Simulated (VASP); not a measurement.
Set up this calculation in VASP 6.6.1, as the native input.

```yaml
Task: single point
Functional: PBE
Potentials_or_basis: VASP PAW PBE potentials, release 64 (Zr_sv, Ti_sv, N)
Cutoff: 520 eV
k_mesh: 6 × 6 × 1
Occupations: gaussian, width 0.1 eV
Spin: collinear spin
Starting_moments: "[0.0, 0.0, 0.0, 0.0, 0.0, 1.0, 0.0, 0.0, 0.0, 0.0, 0.0, 0.0] μB"
Dipole_correction: no
Further_INCAR_settings: ALGO = Normal; EDIFF = 1e-07; NBANDS = 67
```

The structure of Zr5TiN6 lies in POSCAR:

```
Zr5TiN6
1.0
    3.1550749000      0.0000000000      0.0000000000
   -1.5775374000      2.7323750000      0.0000000000
    0.0000000000      0.0000000000     16.3178793000
Zr Ti N
5 1 6
Direct
    0.3333333000      0.6666667000      0.6610310000
    0.3333333000      0.6666667000      0.0000000000
    0.3333333000      0.6666667000      0.3389690000
    0.6666667000      0.3333333000      0.8305440000
    0.6666667000      0.3333333000      0.1694560000
    0.6666667000      0.3333333000      0.5000000000
    0.0000000000      0.0000000000      0.5772090000
    0.0000000000      0.0000000000      0.9154420000
    0.0000000000      0.0000000000      0.2538810000
    0.0000000000      0.0000000000      0.7461190000
    0.0000000000      0.0000000000      0.0845580000
    0.0000000000      0.0000000000      0.4227910000
```

One way to write it, as run:

INCAR

```
ALGO     = Normal         # electronic algorithm
EDIFF    = 1E-7           # SCF threshold, eV
ENCUT    = 520            # plane-wave cutoff, eV
GGA      = PE             # functional
ISIF     = 2              # what is computed and relaxed
ISMEAR   = 0              # smearing method
ISPIN    = 2              # spin polarisation
LASPH    = T              # aspherical terms in the spheres
LCHARG   = F              # write CHGCAR
LMAXMIX  = 4              # l up to which the mixer works
LORBIT   = 11             # projections on sites
LREAL    = F              # projectors in reciprocal space
LWAVE    = F              # write WAVECAR
MAGMOM   = 0 0 0 0 0 1 0 0 0 0 0 0 # initial moments
NBANDS   = 67             # bands
NELM     = 150            # most SCF steps
PREC     = Accurate       # precision mode
SIGMA    = 0.1            # smearing width, eV
```

KPOINTS

```
k-points
0
Gamma
  6 6 1
```

Potentials or basis: VASP PAW PBE potentials, release 64 (Zr_sv, Ti_sv, N).

The run is started by

```console
$ cat potpaw_PBE.64/Zr_sv/POTCAR potpaw_PBE.64/Ti_sv/POTCAR potpaw_PBE.64/N/POTCAR > POTCAR
$ mpirun -np 1 vasp_std > vasp.out
```

Results of the run:

The pressure is 0.2 GPa. The largest force is 0.100 eV/Å. The band gap on the k mesh is zero (filled and empty bands overlap). The net moment is 0.00 μB per cell. The valence electrons inside the program's atomic spheres are Zr 9.88; Ti 10.20; N 3.70, 3.73 (each value once).

Caveat: the k points lie up to 0.39 Å⁻¹ apart.

It took 2.5 min on 1 thread of Intel(R) Xeon(R) 6975P-C (Granite Rapids), with other jobs on the host, peak memory 0.35 GiB.
